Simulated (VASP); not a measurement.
# Cr (Im-3m) in VASP: single point with PBEsol

Aim: the single point of Cr with PBEsol.

Everything below comes from runs of VASP 6.6.1. Logs are shortened: lines on timing, memory, paths and dates and some standing lists are left out, and cuts for length are marked.

## Step 1: The cell of the first run

Symmetry: Im-3m, No. 229, cubic system. The conventional cell has a = 2.817 Å, b = 2.817 Å, c = 2.817 Å, α = 90.00°, β = 90.00°, γ = 90.00°. Within 3.2 Å of Cr (site symmetry m-3m) lie 14 Cr at 2.44 to 2.82 Å.

## Step 2: Single point, PBEsol

File INCAR:

```
SYSTEM = Cr
PREC     = Accurate       ! precision mode
ENCUT    = 520            ! plane-wave cutoff, eV
EDIFF    = 1E-6           ! SCF threshold, eV
ISMEAR   = -1             ! smearing method
SIGMA    = 0.13605693000000002 ! smearing width, eV
LREAL    = .FALSE.        ! projectors in reciprocal space
LASPH    = .TRUE.         ! aspherical terms in the spheres
NELM     = 100            ! most SCF steps
ALGO     = Normal         ! electronic algorithm
ISIF     = 2              ! what is computed and relaxed
LWAVE    = .FALSE.        ! write WAVECAR
LCHARG   = .TRUE.         ! write CHGCAR
GGA      = PS             ! functional
LELF     = .TRUE.         ! ELF
LVHAR    = .TRUE.       
NBANDS   = 12             ! bands
```

File KPOINTS:

```
regular mesh
0
G
  16 16 16
  0 0 0
```

File POSCAR:

```
Cr
1.0
   -1.4084942765      1.4084942765      1.4084942765
    1.4084942765     -1.4084942765      1.4084942765
    1.4084942765      1.4084942765     -1.4084942765
Cr
1
Direct
    0.0000000000      0.0000000000      0.0000000000
```

Potentials or basis: VASP PAW PBE potentials, release 64 (Cr_pv).

On the command line:

```sh
$ cat potpaw_PBE.64/Cr_pv/POTCAR > POTCAR
$ mpirun -np 1 vasp_std > vasp.out
```

OUTCAR:

```text
SYSTEM = Cr
   PREC = Accurate
   ENCUT = 520
   EDIFF = 1E-6
   ISMEAR = -1
   LREAL = .FALSE.
   LASPH = .TRUE.
   NELM = 100
   ISIF = 2
   GGA = PS

 ion  position               nearest neighbor table
   1  0.000  0.000  0.000-

  LATTYP: Found a body centered cubic cell.
 ALAT       =     2.8169885530

  Lattice vectors:

 A1 = (  -1.4084942765,   1.4084942765,   1.4084942765)
 A2 = (   1.4084942765,  -1.4084942765,   1.4084942765)
 A3 = (   1.4084942765,   1.4084942765,  -1.4084942765)

Analysis of symmetry for initial positions (statically):
=====================================================================
 Subroutine PRICEL returns:
 Original cell was already a primitive cell.

 Routine SETGRP: Setting up the symmetry group for a
 body centered cubic supercell.

 Subroutine GETGRP returns: Found 48 space group operations
 (whereof 48 operations were pure point group operations)
 out of a pool of 48 trial point group operations.

The static configuration has the point symmetry O_h .

Analysis of symmetry for dynamics (positions and initial velocities):
=====================================================================
 Subroutine PRICEL returns:
 Original cell was already a primitive cell.

 Routine SETGRP: Setting up the symmetry group for a
 body centered cubic supercell.

 Subroutine GETGRP returns: Found 48 space group operations
 (whereof 48 operations were pure point group operations)
 out of a pool of 48 trial point group operations.

The dynamic configuration has the point symmetry O_h .

 Subroutine INISYM returns: Found 48 space group operations
 (whereof 48 operations are pure point group operations),
 and found     1 'primitive' translations

----------------------------------------------------------------------------------------

                                     Primitive cell

  volume of cell :      11.1770

  direct lattice vectors                    reciprocal lattice vectors
    -1.408494276  1.408494276  1.408494276     0.000000000  0.354989018  0.354989018
     1.408494276 -1.408494276  1.408494276     0.354989018  0.000000000  0.354989018
     1.408494276  1.408494276 -1.408494276     0.354989018  0.354989018  0.000000000

  length of vectors
     2.439583649  2.439583649  2.439583649     0.502030284  0.502030284  0.502030284

  position of ions in fractional coordinates (direct lattice)
     0.000000000  0.000000000  0.000000000

  ion indices of the primitive-cell ions
   primitive index   ion index
                 1           1

----------------------------------------------------------------------------------------

 KPOINTS: regular mesh

Automatic generation of k-mesh.
 Grid dimensions read from file:
 generate k-points for:   16   16   16

 Generating k-lattice:

  Cartesian coordinates                     Fractional coordinates (reciprocal lattice)
     0.000000000  0.022186814  0.022186814     0.062500000  0.000000000  0.000000000
     0.022186814  0.000000000  0.022186814     0.000000000  0.062500000  0.000000000
     0.022186814  0.022186814  0.000000000     0.000000000  0.000000000  0.062500000

  Length of vectors
     0.031376893  0.031376893  0.031376893

  Shift w.r.t. Gamma in fractional coordinates (k-lattice)
     0.000000000  0.000000000  0.000000000

 Subroutine IBZKPT returns following result:
 ===========================================

 Found    145 irreducible k-points:

 Following reciprocal coordinates:
            Coordinates               Weight
  0.000000  0.000000  0.000000      1.000000
  0.062500  0.000000  0.000000     12.000000
  0.125000  0.000000  0.000000     12.000000
  0.187500  0.000000  0.000000     12.000000
  0.250000  0.000000  0.000000     12.000000
  0.312500  0.000000  0.000000     12.000000
[... 16 lines left out ...]
  0.187500  0.187500  0.000000     24.000000
  0.250000  0.187500  0.000000     48.000000
 [... further k-points ...]
   k-points           NKPTS =    145   k-points in BZ     NKDIM =    145   number of bands    NBANDS=     12
   number of dos      NEDOS =    301   number of ions     NIONS =      1
   total plane-waves  NPLWV =   5832
   dimension x,y,z NGX =    18 NGY =   18 NGZ =   18
   dimension x,y,z NGXF=    36 NGYF=   36 NGZF=   36
   ions per type =               1
   NGX,Y,Z   is equivalent  to a cutoff of  12.27, 12.27, 12.27 a.u.
   NGXF,Y,Z  is equivalent  to a cutoff of  24.53, 24.53, 24.53 a.u.
 SYSTEM =  Cr
   PREC   = accura    normal or accurate (medium, high low for compatibility)
   ISTART =      0    job   : 0-new  1-cont  2-samecut
   ICHARG =      2    charge: 1-file 2-atom 10-const
   ISPIN  =      1    spin polarized calculation?
   LNONCOLLINEAR =      F non collinear calculations
   LSORBIT =      F    spin-orbit coupling
   LASPH  =      T    aspherical Exc in radial PAW
   ENCUT  =  520.0 eV  38.22 Ry    6.18 a.u.   4.54  4.54  4.54*2*pi/ulx,y,z
   NELM   =    100;   NELMIN=  2; NELMDL= -5     # of ELM steps
   EDIFF  = 0.1E-05   stopping-criterion for ELM
   LREAL  =      F    real-space projection
   EDIFFG = 0.1E-04   stopping-criterion for IOM
   NSW    =      0    number of steps for IOM
   IBRION =     -1    ionic relax: 0-MD 1-quasi-New 2-CG
   NFREE  =      0    steps in history (QN), initial steepest desc. (CG)
   ISIF   =      2    stress and relaxation
   ISYM   =      2    0-nonsym 1-usesym 2-fastsym
   POTIM  = 0.5000    time-step for ionic-motion
   TEBEG  =    0.0;   TEEND  =   0.0 temperature during run
   PSTRESS=    0.0 pullay stress
   NELECT =      12.0000    total number of electrons
   NUPDOWN=      -1.0000    fix difference up-down
   EMIN   =  10.00;   EMAX   =-10.00  energy-range for DOS
   EFERMI =   0.00;   METHOD = LEGACY
   ISMEAR =    -1;   SIGMA  =   0.14  broadening in eV -4-tet -1-fermi 0-gaus
   EFERMI_NEDOS =   21; number of points for ismear=-14 and -15
   IALGO  =     38    algorithm
   IMIX   =      4    mixing-type and parameters
     AMIX     =   0.40;   BMIX     =  1.00
     AMIX_MAG =   1.60;   BMIX_MAG =  1.00
  volume/ion in A,a.u.               =      11.18        75.43
  Fermi-wavevector in a.u.,A,eV,Ry     =   1.676332  3.167809 38.233604  2.810091
  Thomas-Fermi vector in A             =   2.760794
   LORBIT       =      0    0 simple, 1 ext, 2 COOP (PROOUT), +10 PAW based schemes
   GGA     = PS    functional components
   LHFCALC =     F    Hartree Fock is set to
   AEXX    =    0.0000 exact exchange contribution
   IVDW    =     0    specifies the selected vdW correction
   LEPSILON=     F    determine dielectric tensor
   LRPA    =     F    only Hartree local field effects (RPA)
 non-spin polarized calculation
  energy-cutoff  :      520.00
  volume of cell :       11.18
 maximum number of plane-waves:       321
   NGX =  9   NGY =  9   NGZ =  9

 number of electron      12.0000012 magnetization

 Free energy of the ion-electron system (eV)
  ---------------------------------------------------
  ext. energy  EPLUGINS =         0.00000000
  ---------------------------------------------------
  free energy    TOTEN  =       -10.26473479 eV

  energy without entropy =      -10.22050089  energy(sigma->0) =      -10.24261784

 E-fermi :  11.2721     XC(G=0): -14.0274

 val. band max:       11.2531484842   @ k =  -0.2500   0.3125   0.1250
 cond. band min:      11.2757898352   @ k =  -0.3125   0.3125   0.1875
 fundamental gap:      0.0226413510
 Fermi energy:        11.2720638624

 k-point     1 :       0.0000    0.0000    0.0000
  band No.  band energies     occupation
      1     -31.2266      2.00000
      2     -31.2266      2.00000
      3     -31.2266      2.00000
      4       3.2987      2.00000
      5      10.3530      1.99767
      6      10.3530      1.99767
      7      10.3530      1.99767
      8      12.4692      0.00030
      9      12.4692      0.00030
     10      18.4171      0.00000
     11      33.8431      0.00000
     12      33.8431      0.00000

 k-point     2 :       0.0625    0.0000    0.0000
  band No.  band energies     occupation
      1     -31.2678      2.00000
      2     -31.2391      2.00000
      3     -31.2269      2.00000
      4       3.4759      2.00000
      5      10.2827      1.99861
      6      10.3411      1.99787
      7      10.4752      1.99429
      8      12.3901      0.00054
      9      12.4740      0.00029
     10      18.4170      0.00000
     11      33.4692      0.00000
     12      33.8018      0.00000

 k-point     3 :       0.1250    0.0000    0.0000
  band No.  band energies     occupation
      1     -31.3841      2.00000
      2     -31.2745      2.00000
      3     -31.2277      2.00000
      4       3.9873      2.00000
      5      10.0868      1.99967
      6      10.2807      1.99863
      7      10.8320      1.92424
      8      12.2198      0.00189
      9      12.4915      0.00026
     10      18.4170      0.00000
     11      32.3884      0.00000
     12      33.5168      0.00000

 k-point     4 :       0.1875    0.0000    0.0000
  band No.  band energies     occupation
      1     -31.5556      2.00000
      2     -31.3273      2.00000
      3     -31.2289      2.00000
      4       4.7635      2.00000
      5       9.8048      1.99996
      6      10.1400      1.99951
      7      11.3918      0.58622
      8      12.1065      0.00433
      9      12.5278      0.00020
     10      18.4169      0.00000
     11      30.6868      0.00000
     12      32.7402      0.00000

 k-point     5 :       0.2500    0.0000    0.0000
  band No.  band energies     occupation
      1     -31.7543      2.00000
      2     -31.3890      2.00000
      3     -31.2305      2.00000
      4       5.6513      2.00000
      5       9.4876      2.00000
      6      10.0221      1.99980
      7      12.0997      0.00455
      8      12.1344      0.00353
      9      12.5866      0.00013
     10      18.4168      0.00000
     11      28.5441      0.00000
     12      31.5999      0.00000
[... 228 lines left out ...]
      1     -32.1743      2.00000
      2     -31.5836      2.00000
      3     -31.2865      2.00000
      4       7.1009      2.00000
      5       8.8373      2.00000
      6      10.7714      1.95080
      7      12.3941      0.00052
      8      13.1138      0.00000
      9      15.3334      0.00000
     10      18.4154      0.00000
     11      22.3464      0.00000
     12      27.7655      0.00000

 k-point    22 :       0.4375    0.1250    0.0000
  band No.  band energies     occupation
      1     -32.2040      2.00000
      2     -31.5994      2.00000
      3     -31.2871      2.00000
      4       7.0772      2.00000
      5       8.7928      2.00000
      6      11.0116      1.74295
      7      12.4206      0.00043
      8      13.2185      0.00000
      9      15.7434      0.00000
     10      18.4147      0.00000
     11      21.5762      0.00000
     12      27.5750      0.00000

 k-point    23 :       0.1875    0.1875    0.0000
  band No.  band energies     occupation
      1     -31.9271      2.00000
      2     -31.4674      2.00000
      3     -31.2997      2.00000
      4       6.8645      2.00000
      5       9.2021      2.00000
      6       9.5071      2.00000
      7      11.9839      0.01063
      8      12.8439      0.00002
      9      13.5989      0.00000
     10      18.4166      0.00000
     11      27.4168      0.00000
     12      28.2572      0.00000

 k-point    24 :       0.2500    0.1875    0.0000
  band No.  band energies     occupation
      1     -32.0305      2.00000
      2     -31.5520      2.00000
      3     -31.3131      2.00000
      4       7.4152      2.00000
      5       8.9694      2.00000
      6       9.6116      1.99999
      7      12.1244      0.00380
      8      12.9393      0.00001
      9      14.6825      0.00000
     10      18.4164      0.00000
     11      25.4249      0.00000
     12      27.0649      0.00000

 [... further k-points ...]
[... 5 lines left out ...]
  --------------------------------------------------------------------------------------
  -------------------------------------------------------------------------------------
  Total       -0.0765191     -0.0765191     -0.0765191     -0.0000000     -0.0000000      0.0000000
  in kB      -10.9687044    -10.9687044    -10.9687044     -0.0000000     -0.0000000      0.0000000
  external PRESSURE =     -10.9687044 kB  Pullay stress =       0.0000000 kB

 VOLUME and BASIS-vectors are now :
 -----------------------------------------------------------------------------
  energy-cutoff  :      520.00
  volume of cell :       11.18
      direct lattice vectors                 reciprocal lattice vectors
    -1.408494276  1.408494276  1.408494276     0.000000000  0.354989018  0.354989018
     1.408494276 -1.408494276  1.408494276     0.354989018  0.000000000  0.354989018
     1.408494276  1.408494276 -1.408494276     0.354989018  0.354989018  0.000000000

 POSITION                                       TOTAL-FORCE (eV/Angst)
 -----------------------------------------------------------------------------------
      0.00000      0.00000      0.00000        -0.000000      0.000000      0.000000
 -----------------------------------------------------------------------------------
    total drift:                                0.000000      0.000000      0.000000

  FREE ENERGIE OF THE ION-ELECTRON SYSTEM (eV)
  ---------------------------------------------------
  free  energy   TOTEN  =       -10.2647347902 eV

  energy  without entropy=      -10.2205008857  energy(sigma->0) =      -10.24261784
```

Wall time 12 s (1 thread of Intel Xeon Platinum 8488C (Sapphire Rapids), shared host); peak memory 0.13 GiB.

What came out:

```
Free energy            : -10.2647 eV
Pressure               : -1.1 GPa
Band gap on the k mesh : zero (band 6 reaches 13.89 eV, above the bottom of band 7 at 10.35 eV)
```

Caveat: the PAW data sets were made with another functional, which shifts forces and pressure a little; the run has no spin polarisation.
